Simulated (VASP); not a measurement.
The system is Mg.

```
Mg
1.0
     3.20930    0.00000    0.00000
    -1.60465    2.77934    0.00000
     0.00000    0.00000    5.21030
Mg
2
Cartesian
  0.0000 1.8529 1.3026
  1.6047 0.9264 3.9077
```

| Item | Value |
| --- | --- |
| Program | VASP 6.6.1 |
| Task | relaxation of volume and atoms at fixed shape |
| Functional | PBEsol |
| Potentials or basis | VASP PAW PBE potentials, release 64 (Mg) |
| Cutoff | 600 eV |
| k mesh | 8 × 8 × 5 |
| Occupations | fermi-dirac, width 0.05 eV |
| Spin | no spin polarisation |

At the start: pressure -1.1 GPa; volume 23.24 Å³/atom.

Q: How do energy, volume and symmetry change on relaxing?

A: Over 3 steps the energy falls by 2.6 meV/atom and the volume is 22.51 Å³/atom (-3.1 %); space group P6_3/mmc (No. 194, to 0.1 Å) before and after.

Step by step:
```
step  energy change (eV)  largest force (eV/Å)  pressure (GPa)  volume (Å³)
   1              0.0000                0.0000           -1.13        46.47
   2             -0.0050                0.0000           -0.30        45.38
   3             -0.0053                0.0000           -0.01        45.03
```

Final structure:
```
Mg
1.0
     3.17563    0.00000    0.00000
    -1.58781    2.75018    0.00000
     0.00000    0.00000    5.15564
Mg
2
Direct
  0.33333 0.66667 0.25000
  0.66667 0.33333 0.75000
```

Caveat: the PAW data sets were made with another functional, which shifts forces and pressure a little.

Cost: the PBEsol cell relaxation behind this (2 atoms in its input) took 28 s on one MPI rank of Intel Xeon 8481C. Command: `mpirun -np 1 vasp_std > vasp.out`. The host was shared, so the time is rough.
